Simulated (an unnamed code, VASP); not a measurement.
**Two plane-wave programs on Mg5Se2**

```
Mg Se
1.0
     6.36411   -3.60974   -0.02081
     6.36411    3.60974   -0.02081
    -1.15124    0.00000    3.65338
Mg Se
5 2
Direct
  0.00000 0.00000 0.00000
  0.83092 0.40825 0.61991
  0.59175 0.16908 0.38009
  0.16908 0.59175 0.38009
  0.40825 0.83092 0.61991
  0.26834 0.26834 0.76723
  0.73166 0.73166 0.23277
```

Change from the starting cell: species swapped into the Rb2Te5 type (C2/m, No. 12).

Alike in both runs: functional PBE; k mesh 6 × 6 × 8; occupations gaussian, width 0.1 eV; no spin polarisation.

The unnamed code relaxed the structure, and its values are those at the end. VASP's run is a single point on that final structure, the one shown.

|  | VASP | unnamed code |
| --- | --- | --- |
| version | VASP 6.6.1 | unnamed code |
| potentials or method | VASP PAW PBE potentials, release 64 (Mg, Se) | scalar-relativistic, plane waves, PAW |
| plane-wave cutoff (eV) | 520 | 420 |
| valence electrons in the cell | 22 | 82 |

|  | VASP | unnamed code | unnamed code less VASP |
| --- | --- | --- | --- |
| gap on the k mesh at the Fermi level (eV) | none | none | - |
| pressure (GPa) | -0.1 | 0.0 | +0.09 |
| rms of the force components (eV/Å) | 0.003 | 0.003 | -0.0005 |

A gap of «none» marks a metal or a gap that the smearing closes. VASP's potentials hold 22 valence electrons a cell and the unnamed code's 82, so a difference there can come from the potentials and not from the codes.

Time and hardware:

- unnamed code: 145 s of wall time on 1 thread of an Intel Xeon 6975P-C (Granite Rapids), started by `dft run input.yaml --threads 1 --pin off --max-ram 2560MiB --backend cpu --events-out ev --progress --plain --runs-dir out`.

Each time is that of a single run on a host shared with other jobs, which can slow it. The unnamed code's time covers its whole relaxation, of 6 steps. The unnamed code was a development build.
